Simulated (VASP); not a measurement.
Wanted: the native input for a VASP 6.6.1 run.

- Task: single point
- Functional: PBE
- Dispersion: D3(BJ)
- Potentials or basis: VASP PAW PBE potentials, release 64 (Mg, O)
- Cutoff: 520 eV
- k mesh: 9 × 9 × 1
- Occupations: gaussian, width 0.02 eV
- Spin: no spin polarisation
- Dipole correction: yes
- Further INCAR settings: ALGO = Normal; EDIFF = 1e-06; NBANDS = 11; NELMDL = -8

The structure of MgO lies in POSCAR:

```
MgO
1.0
    3.2990000000      0.0000000000      0.0000000000
   -1.6495000000      2.8570178071      0.0000000000
    0.0000000000      0.0000000000     28.0000000000
Mg O
1 1
Direct
    0.3333333333      0.6666666667      0.5076607143
    0.6666666667      0.3333333333      0.4923392857
```

One way to write it, as run:

INCAR

```
SYSTEM = MgO
PREC = Accurate
ENCUT = 520
EDIFF = 1E-6
ISMEAR = 0
SIGMA = 0.02
LREAL = .FALSE.
LASPH = .TRUE.
NELM = 120
ALGO = Normal
ISIF = 2
LWAVE = .FALSE.
LCHARG = .FALSE.
LDIPOL = .TRUE.
IDIPOL = 3
DIPOL = 0.5 0.5 0.500
GGA = PE
IVDW = 12
NBANDS = 11
GGA_COMPAT = .FALSE.
NELMDL = -8
```

KPOINTS

```
regular mesh
0
G
  9 9 1
  0 0 0
```

Potentials or basis: VASP PAW PBE potentials, release 64 (Mg, O).

Command:

```console
$ cat potpaw_PBE.64/Mg/POTCAR potpaw_PBE.64/O/POTCAR > POTCAR
$ mpirun -np 1 vasp_std > vasp.out
```

It gave:

```yaml
Largest_force: 2.093 eV/Å
Band_gap_on_the_k_mesh: 2.18 eV (least direct gap 2.26 eV)
Dispersion_energy_per_atom: -0.080 eV
```

Wall time 2.6 min on 1 thread of Intel Xeon 8259CL (shared host), peak memory 0.42 GiB.
